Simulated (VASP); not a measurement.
# Mg2Ge2N (P6/mmm) in VASP: single point with PBE

Aim: the single point of Mg2Ge2N with PBE.

Everything below comes from runs of VASP 6.6.1. Logs are shortened: lines on timing, memory, paths and dates and some standing lists are left out, and cuts for length are marked.

## (1) The cell of the first run

Symmetry: P6/mmm, No. 191, hexagonal system. The conventional cell has a = 4.401 Å, b = 4.401 Å, c = 7.507 Å, α = 90.00°, β = 90.00°, γ = 120.00°. Mg (site symmetry 6mm) has 1 N at 1.91 Å within 2.5 Å. Within 3.4 Å of Ge (site symmetry -6m2) lie 3 Ge at 2.54 Å and 6 Mg at 3.14 Å. Within 2.5 Å of N (site symmetry 6/mmm) lie 2 Mg at 1.91 Å.

## (2) Single point, PBE

POSCAR reads:

```
Mg2Ge2N
1.0
    4.4008207893      0.0000000000      0.0000000000
   -2.2004103946      3.8112226010      0.0000000000
    0.0000000000      0.0000000000      7.5067517977
Mg Ge N
2 2 1
Direct
    0.0000000000      0.0000000000      0.7458289403
    0.0000000000      0.0000000000      0.2541710597
    0.3333333333      0.6666666667      0.5000000000
    0.6666666667      0.3333333333      0.5000000000
    0.0000000000      0.0000000000      0.0000000000
```

INCAR.step1 reads:

```
SYSTEM = Mg2Ge2N
PREC = Accurate
ENCUT = 520
EDIFF = 1E-6
ISMEAR = 0
SIGMA = 0.1
LREAL = .False.
LASPH = .True.
NELM = 60
ALGO = Normal
ISIF = 2
LWAVE = .False.
LCHARG = .True.
GGA = PE
NBANDS = 26
```

KPOINTS.step1 reads:

```
regular mesh
0
Gamma
  12 12 6
  0 0 0
```

INCAR.step2 reads:

```
SYSTEM = Mg2Ge2N
PREC = Accurate
ENCUT = 520
EDIFF = 1E-6
ISMEAR = -5
SIGMA = 0.1
LREAL = .False.
LASPH = .True.
NELM = 60
ALGO = Normal
ISIF = 2
LWAVE = .False.
LCHARG = .False.
GGA = PE
LORBIT = 11
NEDOS = 1001
ICHARG = 11
```

KPOINTS.step2 reads:

```
regular mesh
0
Gamma
  18 18 9
  0 0 0
```

Potentials or basis: VASP PAW PBE potentials, release 64 (Mg, Ge_d, N).

Command:

```sh
$ cat potpaw_PBE.64/Mg/POTCAR potpaw_PBE.64/Ge_d/POTCAR potpaw_PBE.64/N/POTCAR > POTCAR
$ cp INCAR.step1 INCAR
$ cp KPOINTS.step1 KPOINTS
$ mpirun -np 1 vasp_std > vasp.out
$ cp INCAR.step2 INCAR
$ cp KPOINTS.step2 KPOINTS
$ mpirun -np 1 vasp_std > vasp.out
```

OUTCAR:

```text
SYSTEM = Mg2Ge2N
   PREC = Accurate
   ENCUT = 520
   EDIFF = 1E-6
   ISMEAR = -5
   LREAL = .False.
   LASPH = .True.
   NELM = 60
   ISIF = 2
   GGA = PE
   LORBIT = 11
   ICHARG = 11

 ion  position               nearest neighbor table
   1  0.000  0.000  0.746-   5 1.91   4 3.14   3 3.14   3 3.14   4 3.14   4 3.14   3 3.14
   2  0.000  0.000  0.254-   5 1.91   4 3.14   3 3.14   3 3.14   4 3.14   4 3.14   3 3.14
   3  0.333  0.667  0.500-   4 2.54   4 2.54   4 2.54   1 3.14   2 3.14   2 3.14   1 3.14   2 3.14
                             1 3.14
   4  0.667  0.333  0.500-   3 2.54   3 2.54   3 2.54   1 3.14   2 3.14   1 3.14   2 3.14   1 3.14
                             2 3.14
   5  0.000  0.000  0.000-   1 1.91   2 1.91

  LATTYP: Found a hexagonal cell.
 ALAT       =     4.4008207893
 C/A-ratio  =     1.7057617561

  Lattice vectors:

 A1 = (   4.4008207893,   0.0000000000,   0.0000000000)
 A2 = (  -2.2004103946,   3.8112226010,   0.0000000000)
 A3 = (   0.0000000000,   0.0000000000,   7.5067517977)

Analysis of symmetry for initial positions (statically):
=====================================================================
 Subroutine PRICEL returns:
 Original cell was already a primitive cell.

 Routine SETGRP: Setting up the symmetry group for a
 hexagonal supercell.

 Subroutine GETGRP returns: Found 24 space group operations
 (whereof 24 operations were pure point group operations)
 out of a pool of 24 trial point group operations.

The static configuration has the point symmetry D_6h.

Analysis of symmetry for dynamics (positions and initial velocities):
=====================================================================
 Subroutine PRICEL returns:
 Original cell was already a primitive cell.

 Routine SETGRP: Setting up the symmetry group for a
 hexagonal supercell.

 Subroutine GETGRP returns: Found 24 space group operations
 (whereof 24 operations were pure point group operations)
 out of a pool of 24 trial point group operations.

The dynamic configuration has the point symmetry D_6h.

 Subroutine INISYM returns: Found 24 space group operations
 (whereof 24 operations are pure point group operations),
 and found     1 'primitive' translations

----------------------------------------------------------------------------------------

                                     Primitive cell

  volume of cell :     125.9071

  direct lattice vectors                    reciprocal lattice vectors
     4.400820789  0.000000000  0.000000000     0.227230339  0.131191497  0.000000000
    -2.200410395  3.811222601  0.000000000     0.000000000  0.262382995  0.000000000
     0.000000000  0.000000000  7.506751798     0.000000000  0.000000000  0.133213409

  length of vectors
     4.400820789  4.400820789  7.506751798     0.262382995  0.262382995  0.133213409

  position of ions in fractional coordinates (direct lattice)
     0.000000000  0.000000000  0.745828940
     0.000000000  0.000000000  0.254171060
     0.333333333  0.666666667  0.500000000
     0.666666667  0.333333333  0.500000000
     0.000000000  0.000000000  0.000000000

  ion indices of the primitive-cell ions
   primitive index   ion index
                 1           1
                 2           2
                 3           3
                 4           4
                 5           5

----------------------------------------------------------------------------------------

 KPOINTS: regular mesh

Automatic generation of k-mesh.
 Grid dimensions read from file:
 generate k-points for:   18   18    9

 Generating k-lattice:

  Cartesian coordinates                     Fractional coordinates (reciprocal lattice)
     0.012623908  0.007288417  0.000000000     0.055555556  0.000000000  0.000000000
     0.000000000  0.014576833  0.000000000     0.000000000  0.055555556  0.000000000
     0.000000000  0.000000000  0.014801490     0.000000000  0.000000000  0.111111111

  Length of vectors
     0.014576833  0.014576833  0.014801490

  Shift w.r.t. Gamma in fractional coordinates (k-lattice)
     0.000000000  0.000000000  0.000000000

 TETIRR: Found   2805 inequivalent tetrahedra from    17496

 Subroutine IBZKPT returns following result:
 ===========================================

 Found    185 irreducible k-points:

 Following reciprocal coordinates:
            Coordinates               Weight
  0.000000  0.000000  0.000000      1.000000
  0.055556  0.000000  0.000000      6.000000
  0.111111  0.000000  0.000000      6.000000
  0.166667 -0.000000  0.000000      6.000000
  0.222222 -0.000000  0.000000      6.000000
  0.277778  0.000000  0.000000      6.000000
[... 16 lines left out ...]
  0.333333  0.111111  0.000000     12.000000
  0.388889  0.111111  0.000000     12.000000
 [... further k-points ...]
   k-points           NKPTS =    185   k-points in BZ     NKDIM =    185   number of bands    NBANDS=     22
   number of dos      NEDOS =   1001   number of ions     NIONS =      5
   total plane-waves  NPLWV =  72576
   dimension x,y,z NGX =    36 NGY =   36 NGZ =   56
   dimension x,y,z NGXF=    72 NGYF=   72 NGZF=  112
   ions per type =               2   2   1
   NGX,Y,Z   is equivalent  to a cutoff of  13.60, 13.60, 12.40 a.u.
   NGXF,Y,Z  is equivalent  to a cutoff of  27.20, 27.20, 24.80 a.u.
 SYSTEM =  Mg2Ge2N
   PREC   = accura    normal or accurate (medium, high low for compatibility)
   ISTART =      0    job   : 0-new  1-cont  2-samecut
   ICHARG =     11    charge: 1-file 2-atom 10-const
   ISPIN  =      1    spin polarized calculation?
   LNONCOLLINEAR =      F non collinear calculations
   LSORBIT =      F    spin-orbit coupling
   LASPH  =      T    aspherical Exc in radial PAW
   ENCUT  =  520.0 eV  38.22 Ry    6.18 a.u.   8.18  8.18 13.96*2*pi/ulx,y,z
   NELM   =     60;   NELMIN=  2; NELMDL=  0     # of ELM steps
   EDIFF  = 0.1E-05   stopping-criterion for ELM
   LREAL  =      F    real-space projection
   EDIFFG = 0.1E-04   stopping-criterion for IOM
   NSW    =      0    number of steps for IOM
   IBRION =     -1    ionic relax: 0-MD 1-quasi-New 2-CG
   NFREE  =      0    steps in history (QN), initial steepest desc. (CG)
   ISIF   =      2    stress and relaxation
   ISYM   =      2    0-nonsym 1-usesym 2-fastsym
   POTIM  = 0.5000    time-step for ionic-motion
   TEBEG  =    0.0;   TEEND  =   0.0 temperature during run
   PSTRESS=    0.0 pullay stress
   NELECT =      37.0000    total number of electrons
   NUPDOWN=      -1.0000    fix difference up-down
   EMIN   =  10.00;   EMAX   =-10.00  energy-range for DOS
   EFERMI =   0.00;   METHOD = LEGACY
   ISMEAR =    -5;   SIGMA  =   0.10  broadening in eV -4-tet -1-fermi 0-gaus
   EFERMI_NEDOS =   21; number of points for ismear=-14 and -15
   IALGO  =     38    algorithm
   IMIX   =      4    mixing-type and parameters
     AMIX     =   0.40;   BMIX     =  1.00
     AMIX_MAG =   1.60;   BMIX_MAG =  1.00
  volume/ion in A,a.u.               =      25.18       169.93
  Fermi-wavevector in a.u.,A,eV,Ry     =   1.088409  2.056794 16.117921  1.184634
  Thomas-Fermi vector in A             =   2.224590
   LORBIT       =     11    0 simple, 1 ext, 2 COOP (PROOUT), +10 PAW based schemes
   GGA     = PE    functional components
   LHFCALC =     F    Hartree Fock is set to
   AEXX    =    0.0000 exact exchange contribution
   IVDW    =     0    specifies the selected vdW correction
   LEPSILON=     F    determine dielectric tensor
   LRPA    =     F    only Hartree local field effects (RPA)
 non-spin polarized calculation
 Fermi weights with tetrahedron method with Bloechl corrections
  energy-cutoff  :      520.00
  volume of cell :      125.91
 maximum number of plane-waves:      3418
 NGX is ok and might be reduce to    36

 number of electron      36.9999956 magnetization

 Free energy of the ion-electron system (eV)
  ---------------------------------------------------
  ext. energy  EPLUGINS =         0.00000000
  ---------------------------------------------------
  free energy    TOTEN  =       -17.21548996 eV

  energy without entropy =      -17.21548996  energy(sigma->0) =      -17.21548996

 E-fermi :   1.4557     XC(G=0):  -8.1208

 val. band max:        1.4883792825   @ k =   0.3333   0.3333   0.4444
 cond. band min:       1.4370321383   @ k =   0.2222   0.1111   0.2222
 fundamental gap:     -0.0513471442
 Fermi energy:         1.4557011149

 k-point     1 :       0.0000    0.0000    0.0000
  band No.  band energies     occupation
      1     -23.2683      2.00000
      2     -23.2683      2.00000
      3     -23.2372      2.00000
      4     -23.2078      2.00000
      5     -23.2078      2.00000
      6     -23.1705      2.00000
[... 14 lines left out ...]
     21       2.6043      0.00000
     22       2.6045      0.00000

 k-point     2 :       0.0556    0.0000    0.0000
  band No.  band energies     occupation
      1     -23.2715      2.00000
      2     -23.2706      2.00000
      3     -23.2384      2.00000
      4     -23.2081      2.00000
      5     -23.2074      2.00000
      6     -23.1670      2.00000
[... 14 lines left out ...]
     21       2.7338      0.00000
     22       2.9066      0.00000

 k-point     3 :       0.1111    0.0000    0.0000
  band No.  band energies     occupation
      1     -23.2798      2.00000
      2     -23.2773      2.00000
      3     -23.2404      2.00000
      4     -23.2089      2.00000
      5     -23.2060      2.00000
      6     -23.1581      2.00000
[... 14 lines left out ...]
     21       3.0976      0.00000
     22       3.1966      0.00000

 k-point     4 :       0.1667   -0.0000    0.0000
  band No.  band energies     occupation
      1     -23.2905      2.00000
      2     -23.2871      2.00000
      3     -23.2413      2.00000
      4     -23.2101      2.00000
      5     -23.2039      2.00000
      6     -23.1463      2.00000
[... 14 lines left out ...]
     21       3.5138      0.00000
     22       3.6384      0.00000

 k-point     5 :       0.2222   -0.0000    0.0000
  band No.  band energies     occupation
      1     -23.3016      2.00000
      2     -23.2980      2.00000
      3     -23.2413      2.00000
      4     -23.2116      2.00000
      5     -23.2011      2.00000
      6     -23.1339      2.00000
[... 417 lines left out ...]
 k-point    22 :       0.2778    0.1111    0.0000
  band No.  band energies     occupation
      1     -23.3357      2.00000
      2     -23.3018      2.00000
      3     -23.2442      2.00000
      4     -23.2157      2.00000
      5     -23.1918      2.00000
      6     -23.1370      2.00000
[... 14 lines left out ...]
     21       3.8385      0.00000
     22       4.6899      0.00000

 k-point    23 :       0.3333    0.1111    0.0000
  band No.  band energies     occupation
      1     -23.3432      2.00000
      2     -23.3061      2.00000
      3     -23.2438      2.00000
      4     -23.2169      2.00000
      5     -23.1881      2.00000
      6     -23.1409      2.00000
[... 14 lines left out ...]
     21       4.5435      0.00000
     22       4.6006      0.00000

 k-point    24 :       0.3889    0.1111    0.0000
  band No.  band energies     occupation
      1     -23.3478      2.00000
      2     -23.3088      2.00000
      3     -23.2435      2.00000
      4     -23.2176      2.00000
      5     -23.1854      2.00000
      6     -23.1438      2.00000
[... 14 lines left out ...]
     21       4.4433      0.00000
     22       5.1911      0.00000

 [... further k-points ...]

------------------------ aborting loop because EDIFF is reached ----------------------------------------

  FORCE on cell =-STRESS in cart. coord.  units (eV):
  Direction    XX          YY          ZZ          XY          YZ          ZX
  --------------------------------------------------------------------------------------
  -------------------------------------------------------------------------------------
  Total        0.4196677      0.4196677      1.7991993      0.0000000     -0.0000000      0.0000000
  in kB        5.3403052      5.3403052     22.8949548      0.0000000     -0.0000000      0.0000000
  external PRESSURE =      11.1918551 kB  Pullay stress =       0.0000000 kB

 VOLUME and BASIS-vectors are now :
 -----------------------------------------------------------------------------
  energy-cutoff  :      520.00
  volume of cell :      125.91
      direct lattice vectors                 reciprocal lattice vectors
     4.400820789  0.000000000  0.000000000     0.227230339  0.131191497  0.000000000
    -2.200410395  3.811222601  0.000000000     0.000000000  0.262382995  0.000000000
     0.000000000  0.000000000  7.506751798     0.000000000  0.000000000  0.133213409

 POSITION                                       TOTAL-FORCE (eV/Angst)
 -----------------------------------------------------------------------------------
      0.00000      0.00000      5.59875        -0.000000     -0.000000     -0.159534
      0.00000      0.00000      1.90800        -0.000000      0.000000      0.159534
     -0.00000      2.54082      3.75338        -0.000000      0.000000     -0.000000
      2.20041      1.27041      3.75338         0.000000     -0.000000     -0.000000
      0.00000      0.00000      0.00000        -0.000000      0.000000     -0.000000
 -----------------------------------------------------------------------------------
    total drift:                               -0.000000      0.000000      0.000000

  FREE ENERGIE OF THE ION-ELECTRON SYSTEM (eV)
  ---------------------------------------------------
  free  energy   TOTEN  =       -17.2154899575 eV

  energy  without entropy=      -17.2154899575  energy(sigma->0) =      -17.21548996

 total charge

# of ion       s       p       d       tot
------------------------------------------
    1        0.187   0.134   0.034   0.356
    2        0.187   0.134   0.034   0.356
    3        1.218   1.094  10.019  12.331
    4        1.218   1.094  10.019  12.331
    5        1.287   2.238   0.000   3.525
--------------------------------------------------
tot          4.097   4.694  20.106  28.897
```

Wall time 4.6 min (1 thread of Intel Xeon 6975P-C (Granite Rapids), shared host); peak memory 0.64 GiB.

What came out:

```
Valence electrons inside the program's atomic spheres : Mg 0.36; Ge 12.33; N 3.52
```

Levels at points of the mesh, in eV from the Fermi level:
| k point | band 14 | band 15 | band 16 | band 17 | band 18 | band 19 | band 20 | band 21 | band 22 |
| --- | --- | --- | --- | --- | --- | --- | --- | --- | --- |
| (0.00, 0.00, 0.00) | -3.00 | -1.98 | -1.98 | -1.34 | 0.07 | 0.07 | 1.13 | 1.15 | 1.15 |
| (0.50, 0.00, 0.00) | -3.47 | -2.24 | -2.02 | -1.96 | -0.75 | -0.19 | -0.02 | 3.97 | 4.04 |

Caveat: an odd number of electrons without spin polarisation forces a metal; a magnetic or distorted state may lie lower.
